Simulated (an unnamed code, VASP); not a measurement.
ZrFePb2O6 in VASP and in the unnamed code

```
CELL_PARAMETERS angstrom
4.13400 0.00000 0.00000
0.00000 5.89000 0.00000
0.00000 0.00000 5.89700
ATOMIC_POSITIONS crystal
Pb 0.99682 0.01571 0.99654
Pb 0.00651 0.50841 0.50243
O 0.48083 0.26287 0.21345
O 0.50599 0.74395 0.22336
O 0.99406 0.50234 0.97836
O 0.51432 0.75992 0.71744
O 0.49394 0.23574 0.72923
O 0.00350 0.99579 0.47937
Zr 0.49194 0.49472 0.96536
Fe 0.49604 0.99573 0.46852
```

Alike in both runs: task single point; functional PBE; k mesh 3 × 2 × 2; occupations fermi-dirac, width 0.02 eV; collinear spin; Hubbard terms Fe d U = 3.0 eV.

|  | VASP | unnamed code |
| --- | --- | --- |
| version | VASP 6.6.1 | unnamed code |
| potentials or method | VASP PAW PBE potentials, release 64 (Pb_d, O, Zr_sv, Fe), cutoff 520 eV | PAW, plane waves, scalar-relativistic |
| valence electrons in the cell | 84 | 92 |

```tsv
	VASP	unnamed code	unnamed code less VASP
pressure (GPa)	-6.6	-6.5	+0.06
rms of the force components (eV/Å)	0.667	0.659	-0.0078
net moment per atom (μB)	0.41	0.40	-0.005
size of the moment on the site where the two differ most (μB)	3.87	3.61	-0.263
```

Site moments also hang on the region over which each program counts them. The programs project onto different local orbitals, so the same U acts differently, and such runs can settle in different states. VASP's potentials hold 84 valence electrons a cell and the unnamed code's 92, so a difference there can come from the potentials and not from the codes. The unnamed code's warnings: filled band counts differ across k points, stability check not made.

The k mesh is coarse, so the values compare programs but aren't converged. Spin-orbit coupling is off throughout.

How long it took:

|  | VASP | unnamed code |
| --- | --- | --- |
| wall time | not given | 7.8 s |
| run on | 1 core | 4 threads |
| processor | virtual AMD Turin | Arm Neoverse V1 |
| launch command | `mpirun -np 1 vasp_std > vasp.out` | `dft run input.yaml --threads 4 --pin off --max-ram 9216MiB --backend cpu --events-out ev --progress --plain --runs-dir out` |

Each time is that of a single run on a shared host, so it is rough. A time includes anything else that the run computed. The unnamed code was a development build.
